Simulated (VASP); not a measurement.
# AgBr (Fm-3m) in VASP: single point with r2SCAN

Aim: the single point of AgBr with r2SCAN.

All numbers are computed with VASP 6.6.1; they aren't measurements. Logs are shortened: lines on timing, memory, paths and dates and some standing lists are left out, and cuts for length are marked.

## 1. The cell of the first run

The structure is cubic, space group Fm-3m (No. 225). The conventional cell has a = 5.785 Å, b = 5.785 Å, c = 5.785 Å, α = 90.00°, β = 90.00°, γ = 90.00°. Within 3.8 Å of Ag (site symmetry m-3m) lie 6 Br at 2.89 Å. Br (site symmetry m-3m) has 6 Ag at 2.89 Å within 3.8 Å.

## 2. Single point, r2SCAN

Input file POSCAR:

```
AgBr
1.0
    0.0000000000      2.8927333105      2.8927333105
    2.8927333105      0.0000000000      2.8927333105
    2.8927333105      2.8927333105      0.0000000000
Ag Br
1 1
Direct
    0.0000000000      0.0000000000      0.0000000000
    0.5000000000      0.5000000000      0.5000000000
```

Input file INCAR.step1:

```
SYSTEM = AgBr
ALGO = Normal ; EDIFF = 1E-5
ENCUT = 550 ; GGA = PE
GGA_COMPAT = .FALSE. ; ISMEAR = 0
LASPH = .TRUE. ; LCHARG = .FALSE.
LREAL = .FALSE. ; LWAVE = .TRUE.
NBANDS = 16 ; NELM = 120
PREC = Accurate ; SIGMA = 0.01
```

Input file INCAR.step2:

```
SYSTEM = AgBr
ALGO = Normal ; EDIFF = 1E-6
ENCUT = 550 ; GGA_COMPAT = .FALSE.
ISIF = 2 ; ISMEAR = 0
ISTART = 1 ; LASPH = .TRUE.
LCHARG = .FALSE. ; LMIXTAU = .TRUE.
LREAL = .FALSE. ; LWAVE = .FALSE.
METAGGA = R2SCAN ; NBANDS = 16
NELM = 120 ; PREC = Accurate
SIGMA = 0.01
```

Input file KPOINTS:

```
k-points
0
G
  6 6 6
  0 0 0
```

Potentials or basis: VASP PAW PBE potentials, release 64 (Ag, Br).

Launch:

```
> cat potpaw_PBE.64/Ag/POTCAR potpaw_PBE.64/Br/POTCAR > POTCAR
> cp INCAR.step1 INCAR
> mpirun -np 1 vasp_std > vasp.out
> cp INCAR.step2 INCAR
> mpirun -np 1 vasp_std > vasp.out
```

OUTCAR:

```text
SYSTEM = AgBr
   EDIFF = 1E-6
   ENCUT = 550
   ISIF = 2
   ISMEAR = 0
   ISTART = 1
   LASPH = .TRUE.
   LREAL = .FALSE.
   METAGGA = R2SCAN
   NELM = 120
   PREC = Accurate

 ion  position               nearest neighbor table
   1  0.000  0.000  0.000-   2 2.89   2 2.89   2 2.89   2 2.89   2 2.89   2 2.89
   2  0.500  0.500  0.500-   1 2.89   1 2.89   1 2.89   1 2.89   1 2.89   1 2.89

  LATTYP: Found a face centered cubic cell.
 ALAT       =     5.7854666210

  Lattice vectors:

 A1 = (   0.0000000000,   2.8927333105,   2.8927333105)
 A2 = (   2.8927333105,   0.0000000000,   2.8927333105)
 A3 = (   2.8927333105,   2.8927333105,   0.0000000000)

Analysis of symmetry for initial positions (statically):
=====================================================================
 Subroutine PRICEL returns:
 Original cell was already a primitive cell.

 Routine SETGRP: Setting up the symmetry group for a
 face centered cubic supercell.

 Subroutine GETGRP returns: Found 48 space group operations
 (whereof 48 operations were pure point group operations)
 out of a pool of 48 trial point group operations.

The static configuration has the point symmetry O_h .

Analysis of symmetry for dynamics (positions and initial velocities):
=====================================================================
 Subroutine PRICEL returns:
 Original cell was already a primitive cell.

 Routine SETGRP: Setting up the symmetry group for a
 face centered cubic supercell.

 Subroutine GETGRP returns: Found 48 space group operations
 (whereof 48 operations were pure point group operations)
 out of a pool of 48 trial point group operations.

The dynamic configuration has the point symmetry O_h .

 Subroutine INISYM returns: Found 48 space group operations
 (whereof 48 operations are pure point group operations),
 and found     1 'primitive' translations

----------------------------------------------------------------------------------------

                                     Primitive cell

  volume of cell :      48.4122

  direct lattice vectors                    reciprocal lattice vectors
     0.000000000  2.892733311  2.892733311    -0.172846905  0.172846905  0.172846905
     2.892733311  0.000000000  2.892733311     0.172846905 -0.172846905  0.172846905
     2.892733311  2.892733311  0.000000000     0.172846905  0.172846905 -0.172846905

  length of vectors
     4.090942680  4.090942680  4.090942680     0.299379622  0.299379622  0.299379622

  position of ions in fractional coordinates (direct lattice)
     0.000000000  0.000000000  0.000000000
     0.500000000  0.500000000  0.500000000

  ion indices of the primitive-cell ions
   primitive index   ion index
                 1           1
                 2           2

----------------------------------------------------------------------------------------

 KPOINTS: k-points

Automatic generation of k-mesh.
 Grid dimensions read from file:
 generate k-points for:    6    6    6

 Generating k-lattice:

  Cartesian coordinates                     Fractional coordinates (reciprocal lattice)
    -0.028807818  0.028807818  0.028807818     0.166666667  0.000000000  0.000000000
     0.028807818 -0.028807818  0.028807818     0.000000000  0.166666667  0.000000000
     0.028807818  0.028807818 -0.028807818     0.000000000  0.000000000  0.166666667

  Length of vectors
     0.049896604  0.049896604  0.049896604

  Shift w.r.t. Gamma in fractional coordinates (k-lattice)
     0.000000000  0.000000000  0.000000000

 Subroutine IBZKPT returns following result:
 ===========================================

 Found     16 irreducible k-points:

 Following reciprocal coordinates:
            Coordinates               Weight
  0.000000  0.000000  0.000000      1.000000
  0.166667  0.000000  0.000000      8.000000
  0.333333  0.000000  0.000000      8.000000
  0.500000  0.000000  0.000000      4.000000
  0.166667  0.166667  0.000000      6.000000
  0.333333  0.166667  0.000000     24.000000
[... 8 lines left out ...]
 -0.333333  0.333333  0.166667     24.000000
 -0.333333  0.500000  0.166667     12.000000
   k-points           NKPTS =     16   k-points in BZ     NKDIM =     16   number of bands    NBANDS=     16
   number of dos      NEDOS =    301   number of ions     NIONS =      2
   total plane-waves  NPLWV =  32768
   dimension x,y,z NGX =    32 NGY =   32 NGZ =   32
   dimension x,y,z NGXF=    64 NGYF=   64 NGZF=   64
   ions per type =               1   1
   NGX,Y,Z   is equivalent  to a cutoff of  13.00, 13.00, 13.00 a.u.
   NGXF,Y,Z  is equivalent  to a cutoff of  26.01, 26.01, 26.01 a.u.
 SYSTEM =  AgBr
   PREC   = accura    normal or accurate (medium, high low for compatibility)
   ISTART =      1    job   : 0-new  1-cont  2-samecut
   ICHARG =      0    charge: 1-file 2-atom 10-const
   ISPIN  =      1    spin polarized calculation?
   LNONCOLLINEAR =      F non collinear calculations
   LSORBIT =      F    spin-orbit coupling
   LASPH  =      T    aspherical Exc in radial PAW
   ENCUT  =  550.0 eV  40.42 Ry    6.36 a.u.   7.82  7.82  7.82*2*pi/ulx,y,z
   NELM   =    120;   NELMIN=  2; NELMDL=  0     # of ELM steps
   EDIFF  = 0.1E-05   stopping-criterion for ELM
   LREAL  =      F    real-space projection
   EDIFFG = 0.1E-04   stopping-criterion for IOM
   NSW    =      0    number of steps for IOM
   IBRION =     -1    ionic relax: 0-MD 1-quasi-New 2-CG
   NFREE  =      0    steps in history (QN), initial steepest desc. (CG)
   ISIF   =      2    stress and relaxation
   ISYM   =      2    0-nonsym 1-usesym 2-fastsym
   POTIM  = 0.5000    time-step for ionic-motion
   TEBEG  =    0.0;   TEEND  =   0.0 temperature during run
   PSTRESS=    0.0 pullay stress
   NELECT =      18.0000    total number of electrons
   NUPDOWN=      -1.0000    fix difference up-down
   EMIN   =  10.00;   EMAX   =-10.00  energy-range for DOS
   EFERMI =   0.00;   METHOD = LEGACY
   ISMEAR =     0;   SIGMA  =   0.01  broadening in eV -4-tet -1-fermi 0-gaus
   EFERMI_NEDOS =   21; number of points for ismear=-14 and -15
   IALGO  =     38    algorithm
   IMIX   =      4    mixing-type and parameters
     AMIX     =   0.40;   BMIX     =  1.00
     AMIX_MAG =   1.60;   BMIX_MAG =  1.00
  volume/ion in A,a.u.               =      24.21       163.35
  Fermi-wavevector in a.u.,A,eV,Ry     =   1.177192  2.224570 18.854693  1.385781
  Thomas-Fermi vector in A             =   2.313543
   LORBIT       =      0    0 simple, 1 ext, 2 COOP (PROOUT), +10 PAW based schemes
   METAGGA = R2SCAN    functional components
   LHFCALC =     F    Hartree Fock is set to
   AEXX    =    0.0000 exact exchange contribution
   IVDW    =     0    specifies the selected vdW correction
   LEPSILON=     F    determine dielectric tensor
   LRPA    =     F    only Hartree local field effects (RPA)
 non-spin polarized calculation
 Gauss-broadening in eV      SIGMA  =   0.01
  energy-cutoff  :      550.00
  volume of cell :       48.41
 maximum number of plane-waves:      1435
   NGX = 15   NGY = 15   NGZ = 15

 number of electron      17.9999999 magnetization

 Free energy of the ion-electron system (eV)
  ---------------------------------------------------
  ext. energy  EPLUGINS =         0.00000000
  ---------------------------------------------------
  free energy    TOTEN  =       -35.51362068 eV

  energy without entropy =      -35.51362068  energy(sigma->0) =      -35.51362068

 E-fermi :   3.0863     XC(G=0): -10.2435

 val. band max:        3.0321408959   @ k =   0.5000   0.0000   0.0000
 cond. band min:       4.2777527737   @ k =   0.0000   0.0000   0.0000
 fundamental gap:      1.2456118778
 Fermi energy:         3.0863039548

 k-point     1 :       0.0000    0.0000    0.0000
  band No.  band energies     occupation
      1     -12.4201      2.00000
      2       0.3521      2.00000
      3       0.3521      2.00000
      4       0.3521      2.00000
      5       0.3596      2.00000
      6       0.3596      2.00000
[... 8 lines left out ...]
     15      15.5922      0.00000
     16      15.5922      0.00000

 k-point     2 :       0.1667    0.0000    0.0000
  band No.  band energies     occupation
      1     -12.3209      2.00000
      2      -0.3282      2.00000
      3      -0.2635      2.00000
      4      -0.2635      2.00000
      5       0.4211      2.00000
      6       0.4211      2.00000
[... 8 lines left out ...]
     15      14.5803      0.00000
     16      14.8745      0.00000

 k-point     3 :       0.3333    0.0000    0.0000
  band No.  band energies     occupation
      1     -12.1096      2.00000
      2      -1.5865      2.00000
      3      -0.8590      2.00000
      4      -0.8590      2.00000
      5       0.5625      2.00000
      6       0.5625      2.00000
[... 8 lines left out ...]
     15      15.6651      0.00000
     16      15.6651      0.00000

 k-point     4 :       0.5000    0.0000    0.0000
  band No.  band energies     occupation
      1     -11.9965      2.00000
      2      -2.1036      2.00000
      3      -1.0727      2.00000
      4      -1.0727      2.00000
      5       0.6356      2.00000
      6       0.6356      2.00000
[... 8 lines left out ...]
     15      16.8710      0.00000
     16      16.8710      0.00000
[... 172 lines left out ...]
 k-point    14 :       0.5000    0.3333    0.1667
  band No.  band energies     occupation
      1     -12.0125      2.00000
      2      -1.5278      2.00000
      3      -0.8604      2.00000
      4      -0.5004      2.00000
      5       0.5288      2.00000
      6       0.6415      2.00000
[... 8 lines left out ...]
     15      17.5602      0.00000
     16      18.8536      0.00000

 k-point    15 :      -0.3333    0.3333    0.1667
  band No.  band energies     occupation
      1     -11.9515      2.00000
      2      -1.4252      2.00000
      3      -0.9149      2.00000
      4      -0.8913      2.00000
      5       0.5954      2.00000
      6       0.6537      2.00000
[... 8 lines left out ...]
     15      16.4883      0.00000
     16      18.3491      0.00000

 k-point    16 :      -0.3333    0.5000    0.1667
  band No.  band energies     occupation
      1     -11.9437      2.00000
      2      -1.0271      2.00000
      3      -0.8962      2.00000
      4      -0.5573      2.00000
      5       0.7260      2.00000
      6       0.7309      2.00000
[... 8 lines left out ...]
     15      17.3856      0.00000
     16      18.4739      0.00000

------------------------ aborting loop because EDIFF is reached ----------------------------------------

  FORCE on cell =-STRESS in cart. coord.  units (eV):
  Direction    XX          YY          ZZ          XY          YZ          ZX
  --------------------------------------------------------------------------------------
  -------------------------------------------------------------------------------------
  Total       -0.0160106     -0.0160106     -0.0160106      0.0000000      0.0000000     -0.0000000
  in kB       -0.5298616     -0.5298616     -0.5298616      0.0000000      0.0000000     -0.0000000
  external PRESSURE =      -0.5298616 kB  Pullay stress =       0.0000000 kB

 VOLUME and BASIS-vectors are now :
 -----------------------------------------------------------------------------
  energy-cutoff  :      550.00
  volume of cell :       48.41
      direct lattice vectors                 reciprocal lattice vectors
     0.000000000  2.892733311  2.892733311    -0.172846905  0.172846905  0.172846905
     2.892733311  0.000000000  2.892733311     0.172846905 -0.172846905  0.172846905
     2.892733311  2.892733311  0.000000000     0.172846905  0.172846905 -0.172846905

 POSITION                                       TOTAL-FORCE (eV/Angst)
 -----------------------------------------------------------------------------------
      0.00000      0.00000      0.00000        -0.000000      0.000000     -0.000000
      2.89273      2.89273      2.89273         0.000000     -0.000000      0.000000
 -----------------------------------------------------------------------------------
    total drift:                                0.000000     -0.000000     -0.000000

  FREE ENERGIE OF THE ION-ELECTRON SYSTEM (eV)
  ---------------------------------------------------
  free  energy   TOTEN  =       -35.5136206765 eV

  energy  without entropy=      -35.5136206765  energy(sigma->0) =      -35.51362068
```

Wall time 54 s (1 thread of AMD EPYC 7R13 (Zen 3), shared host); peak memory 0.16 GiB.

Results:

```yaml
Free_energy: -35.5136 eV
Pressure: -0.1 GPa
Band_gap_on_the_k_mesh: 1.25 eV (least direct gap 3.19 eV)
```

Levels at points of the mesh, in eV from the valence-band top:
| k point | band 7 | band 8 | band 9 | band 10 | band 11 | band 12 |
| --- | --- | --- | --- | --- | --- | --- |
| (0.00, 0.00, 0.00) | -1.94 | -1.94 | -1.94 | 1.25 | 10.42 | 10.42 |
| (0.50, 0.00, 0.00) | -2.06 | 0.00 | 0.00 | 4.31 | 7.09 | 7.41 |
| (0.50, 0.50, 0.00) | -2.30 | -2.30 | -2.19 | 2.19 | 7.45 | 9.61 |

Caveat: the PAW data sets were made with another functional, which shifts forces and pressure a little. A k mesh can miss the band edges.
